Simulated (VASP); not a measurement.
# Mg2GeN3 in VASP: single point with PBE

Aim: the single point of Mg2GeN3 with PBE.

All numbers are computed with VASP 6.6.1; they aren't measurements. Logs are shortened: lines on timing, memory, paths and dates and some standing lists are left out, and cuts for length are marked.

### Step 1. The cell of the first run

The typed cell holds 6 atoms: a = 4.210 Å, b = 4.210 Å, c = 4.155 Å, α = 90.00°, β = 90.00°, γ = 90.00°.

The cell was generated, and may not be a known phase.

### Step 2. Single point, PBE

Input file INCAR:

```
SYSTEM = Mg2GeN3
PREC = Accurate
ENCUT = 600
EDIFF = 1E-6
ISMEAR = 0
SIGMA = 0.2
LREAL = .False.
LASPH = .True.
NELM = 120
ALGO = Normal
ISIF = 2
LWAVE = .False.
LCHARG = .False.
GGA = PE
NBANDS = 26
GGA_COMPAT = .False.
```

Input file KPOINTS:

```
Automatic mesh
0
Gamma
  4 4 4
  0 0 0
```

Input file POSCAR:

```
Mg2GeN3
1.0
    4.2102178163      0.0000000000      0.0000000000
    0.0000000000      4.2102178163      0.0000000000
    0.0000000000      0.0000000000      4.1548241586
Mg Ge N
2 1 3
Direct
    0.0000000000      0.5000000000      0.6968285103
    0.5000000000      0.0000000000      0.6968285103
    0.5000000000      0.5000000000      0.1968452395
    0.5000000000      0.5000000000      0.6968832625
    0.0000000000      0.5000000000      0.1968807987
    0.5000000000      0.0000000000      0.1968807987
```

Potentials or basis: VASP PAW PBE potentials, release 64 (Mg, Ge_d, N).

Started as:

```sh
$ cat potpaw_PBE.64/Mg/POTCAR potpaw_PBE.64/Ge_d/POTCAR potpaw_PBE.64/N/POTCAR > POTCAR
$ mpirun -np 1 vasp_std > vasp.out
```

OUTCAR:

```text
SYSTEM = Mg2GeN3
   PREC = Accurate
   ENCUT = 600
   EDIFF = 1E-6
   ISMEAR = 0
   LREAL = .False.
   LASPH = .True.
   NELM = 120
   ISIF = 2
   GGA = PE

 ion  position               nearest neighbor table
   1  0.000  0.500  0.697-   5 2.08   5 2.08   4 2.11   4 2.11   3 2.96   3 2.96   3 2.96   3 2.96
                             2 2.98   2 2.98   2 2.98   2 2.98
   2  0.500  0.000  0.697-   6 2.08   6 2.08   4 2.11   4 2.11   3 2.96   3 2.96   3 2.96   3 2.96
                             1 2.98   1 2.98   1 2.98   1 2.98
   3  0.500  0.500  0.197-   4 2.08   4 2.08   5 2.11   6 2.11   6 2.11   5 2.11   2 2.96   2 2.96
                             1 2.96   1 2.96   2 2.96   1 2.96   2 2.96   1 2.96
   4  0.500  0.500  0.697-   3 2.08   3 2.08   1 2.11   2 2.11   2 2.11   1 2.11
   5  0.000  0.500  0.197-   1 2.08   1 2.08   3 2.11   3 2.11
   6  0.500  0.000  0.197-   2 2.08   2 2.08   3 2.11   3 2.11

  LATTYP: Found a simple tetragonal cell.
 ALAT       =     4.2102178163
 C/A-ratio  =     0.9868430423

  Lattice vectors:

 A1 = (   4.2102178163,   0.0000000000,   0.0000000000)
 A2 = (   0.0000000000,   4.2102178163,   0.0000000000)
 A3 = (   0.0000000000,   0.0000000000,   4.1548241586)

Analysis of symmetry for initial positions (statically):
=====================================================================
 Subroutine PRICEL returns:
 Original cell was already a primitive cell.

 Routine SETGRP: Setting up the symmetry group for a
 simple tetragonal supercell.

 Subroutine GETGRP returns: Found  8 space group operations
 (whereof  8 operations were pure point group operations)
 out of a pool of 16 trial point group operations.

The static configuration has the point symmetry C_4v.

Analysis of symmetry for dynamics (positions and initial velocities):
=====================================================================
 Subroutine PRICEL returns:
 Original cell was already a primitive cell.

 Routine SETGRP: Setting up the symmetry group for a
 simple tetragonal supercell.

 Subroutine GETGRP returns: Found  8 space group operations
 (whereof  8 operations were pure point group operations)
 out of a pool of 16 trial point group operations.

The dynamic configuration has the point symmetry C_4v.

 Subroutine INISYM returns: Found  8 space group operations
 (whereof  8 operations are pure point group operations),
 and found     1 'primitive' translations

----------------------------------------------------------------------------------------
[... 98 lines left out ...]
   IBRION =     -1    ionic relax: 0-MD 1-quasi-New 2-CG
   NFREE  =      0    steps in history (QN), initial steepest desc. (CG)
   ISIF   =      2    stress and relaxation
   ISYM   =      2    0-nonsym 1-usesym 2-fastsym
   POTIM  = 0.5000    time-step for ionic-motion
   TEBEG  =    0.0;   TEEND  =   0.0 temperature during run
   PSTRESS=    0.0 pullay stress
   NELECT =      33.0000    total number of electrons
   NUPDOWN=      -1.0000    fix difference up-down
   EMIN   =  10.00;   EMAX   =-10.00  energy-range for DOS
   EFERMI =   0.00;   METHOD = LEGACY
   ISMEAR =     0;   SIGMA  =   0.20  broadening in eV -4-tet -1-fermi 0-gaus
   EFERMI_NEDOS =   21; number of points for ismear=-14 and -15
   IALGO  =     38    algorithm
   IMIX   =      4    mixing-type and parameters
     AMIX     =   0.40;   BMIX     =  1.00
     AMIX_MAG =   1.60;   BMIX_MAG =  1.00
  volume/ion in A,a.u.               =      12.27        82.83
  Fermi-wavevector in a.u.,A,eV,Ry     =   1.252734  2.367324 21.352203  1.569343
  Thomas-Fermi vector in A             =   2.386620
   LORBIT       =      0    0 simple, 1 ext, 2 COOP (PROOUT), +10 PAW based schemes
   GGA     = PE    functional components
   LHFCALC =     F    Hartree Fock is set to
   AEXX    =    0.0000 exact exchange contribution
   IVDW    =     0    specifies the selected vdW correction
   LEPSILON=     F    determine dielectric tensor
   LRPA    =     F    only Hartree local field effects (RPA)
 non-spin polarized calculation
 Gauss-broadening in eV      SIGMA  =   0.20
  energy-cutoff  :      600.00
  volume of cell :       73.65
 maximum number of plane-waves:      2485
 NGX is ok and might be reduce to    36

 number of electron      33.0000004 magnetization

 Free energy of the ion-electron system (eV)
  ---------------------------------------------------
  ext. energy  EPLUGINS =         0.00000000
  ---------------------------------------------------
  free energy    TOTEN  =       -31.21248305 eV

  energy without entropy =      -31.18123573  energy(sigma->0) =      -31.19685939

 E-fermi :   4.3126     XC(G=0): -10.3628

 val. band max:        4.1306687299   @ k =   0.0000   0.0000   0.5000
 cond. band min:       4.4083274365   @ k =   0.0000   0.0000   0.2500
 fundamental gap:      0.2776587067
 Fermi energy:         4.3125627964

 k-point     1 :       0.0000    0.0000    0.0000
  band No.  band energies     occupation
      1     -20.4312      2.00000
      2     -20.4057      2.00000
      3     -20.3536      2.00000
      4     -20.3536      2.00000
      5     -20.3293      2.00000
      6     -11.6464      2.00000
[... 511 lines left out ...]
     25      14.2202      0.00000
     26      14.9658      0.00000

------------------------ aborting loop because EDIFF is reached ----------------------------------------

  FORCE on cell =-STRESS in cart. coord.  units (eV):
  Direction    XX          YY          ZZ          XY          YZ          ZX
  --------------------------------------------------------------------------------------
  -------------------------------------------------------------------------------------
  Total       -0.2301991     -0.2301991     -0.2310380      0.0000000     -0.0000000      0.0000000
  in kB       -5.0078632     -5.0078632     -5.0261123      0.0000000     -0.0000000      0.0000000
  external PRESSURE =      -5.0139462 kB  Pullay stress =       0.0000000 kB

 VOLUME and BASIS-vectors are now :
 -----------------------------------------------------------------------------
  energy-cutoff  :      600.00
  volume of cell :       73.65
      direct lattice vectors                 reciprocal lattice vectors
     4.210217816  0.000000000  0.000000000     0.237517403  0.000000000  0.000000000
     0.000000000  4.210217816  0.000000000     0.000000000  0.237517403  0.000000000
     0.000000000  0.000000000  4.154824159     0.000000000  0.000000000  0.240684073

 POSITION                                       TOTAL-FORCE (eV/Angst)
 -----------------------------------------------------------------------------------
      0.00000      2.10511      2.89520         0.000000      0.000000      0.002819
      2.10511      0.00000      2.89520         0.000000      0.000000      0.002819
      2.10511      2.10511      0.81786         0.000000     -0.000000     -0.001342
      2.10511      2.10511      2.89543         0.000000      0.000000     -0.000164
      0.00000      2.10511      0.81801        -0.000000      0.000000     -0.002066
      2.10511      0.00000      0.81801         0.000000      0.000000     -0.002066
 -----------------------------------------------------------------------------------
    total drift:                                0.000000      0.000000     -0.001808

  FREE ENERGIE OF THE ION-ELECTRON SYSTEM (eV)
  ---------------------------------------------------
  free  energy   TOTEN  =       -31.2124830539 eV

  energy  without entropy=      -31.1812357312  energy(sigma->0) =      -31.19685939
```

It took 33 s on 1 thread of Intel Xeon (Emerald Rapids), shared host; peak memory 0.22 GiB.

What came out:

```yaml
Free_energy: -31.2125 eV
Pressure: -0.5 GPa
Band_gap_on_the_k_mesh: zero (an odd number of electrons rules out a gap without spin polarisation)
```

Forces on the atoms (eV/Å):
```
Mg   0.000  0.000  0.003
Mg   0.000  0.000  0.003
Ge   0.000  0.000 -0.001
N    0.000  0.000  0.000
N    0.000  0.000 -0.002
N    0.000  0.000 -0.002
```

Caveat: the k points lie up to 0.38 Å⁻¹ apart, too coarse for converged energies and pressures of a metal; an odd number of electrons without spin polarisation forces a metal; a magnetic or distorted state may lie lower.

The gap in the log of VASP goes by the Fermi energy; the results here count the filled bands.